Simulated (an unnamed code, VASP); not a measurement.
AlGaN2: VASP beside the unnamed code

Contents of POSCAR:

```
AlGaN2
1.0
    3.1094682782      0.0000000000      0.0000000000
    0.0000000000      3.1094682782      0.0000000000
    0.0000000000      0.0000000000      4.4238379400
Al Ga N
1 1 2
Direct
    0.5000000000      0.5000000000      0.5000000000
    0.0000000000      0.0000000000      0.0000000000
    0.5000000000      0.0000000000      0.7382648100
    0.0000000000      0.5000000000      0.2617351900
```

Contents of INCAR.step1:

```
PREC = Accurate
ENCUT = 1460
ISMEAR = 0
SIGMA = 0.05
LREAL = F
LASPH = T
NELM = 120
NBANDS = 21
GGA = PE
ALGO = Normal
EDIFF = 1E-5
LWAVE = T
LCHARG = F
GGA_COMPAT = F
```

Contents of INCAR.step2:

```
PREC = Accurate
ENCUT = 1460
EDIFF = 1E-6
ISMEAR = 0
SIGMA = 0.05
LREAL = F
LASPH = T
NELM = 120
ALGO = Normal
ISIF = 2
LWAVE = F
LCHARG = T
METAGGA = R2SCAN
LMIXTAU = T
LELF = T
LVHAR = T
NBANDS = 21
ISTART = 1
GGA_COMPAT = F
```

KPOINTS

```
regular mesh
0
Gamma
  8 8 6
```

Input for the unnamed code:

```yaml
crystal:
  lattice:
    - [3.1094682782, 0.0, 0.0]
    - [0.0, 3.1094682782, 0.0]
    - [0.0, 0.0, 4.42383794]
  atoms:
    - { symbol: Al, position: [0.5, 0.5, 0.5] }
    - { symbol: Ga, position: [0.0, 0.0, 0.0] }
    - { symbol: "N", position: [0.5, 0.0, 0.73826481] }
    - { symbol: "N", position: [0.0, 0.5, 0.26173519] }
basis:
  ecutwfc: 500
kpoints:
  mp_grid: { grid: [8, 8, 6] }
hamiltonian:
  xc: r2scan
scf:
  occupations: { method: gaussian, width: 0.05 }
output:
  forces: true
  stress: true
  eigenvalues: true
```

Change from the starting cell: strain -0.0100 x Voigt [1, 1, 0, 0, 0, 0], atoms carried along.

Alike in both runs: task single point; functional r2SCAN; k mesh 8 × 8 × 6; occupations gaussian, width 0.05 eV; no spin polarisation.

|  | VASP | unnamed code |
| --- | --- | --- |
| version | VASP 6.6.1 | unnamed code |
| potentials or method | VASP PAW PBE potentials, release 64 (Al, Ga_d, N_h) | scalar-relativistic, plane waves, PAW |
| plane-wave cutoff (eV) | 1460 | 500 |
| valence electrons in the cell | 26 | 26 |

|  | VASP | unnamed code | unnamed code less VASP |
| --- | --- | --- | --- |
| gap on the k mesh at the Fermi level (eV) | 3.50 | 3.49 | -0.007 |
| least direct gap on the mesh (eV) | 3.50 | 3.49 | -0.007 |
| pressure (GPa) | 4.1 | 3.9 | -0.27 |
| traceless stress, the component that is largest in VASP (GPa) | -0.92 | -0.97 | -0.047 |
| rms of the force components (eV/Å) | 0.007 | 0.046 | +0.0384 |

VASP's potentials were made for PBE, not for r2SCAN. Atom by atom the forces differ by 0.038 eV/Å (rms over components).

How long it took:

|  | VASP | unnamed code |
| --- | --- | --- |
| wall time | not given | 15 s |
| run on | 1 core | 1 thread |
| processor | Intel Xeon Platinum 8259CL (Skylake/Cascade Lake) | Intel Xeon Platinum 8259CL (Skylake/Cascade Lake) |
| launch command | `mpirun -np 1 vasp_std > vasp.out` | `dft run input.yaml --threads 1 --pin off --max-ram 2560MiB --backend cpu --events-out ev --progress --plain --runs-dir out` |

Each run was timed once on a shared host, so it is rough. A time includes anything else that the run computed. The unnamed code was a development build.
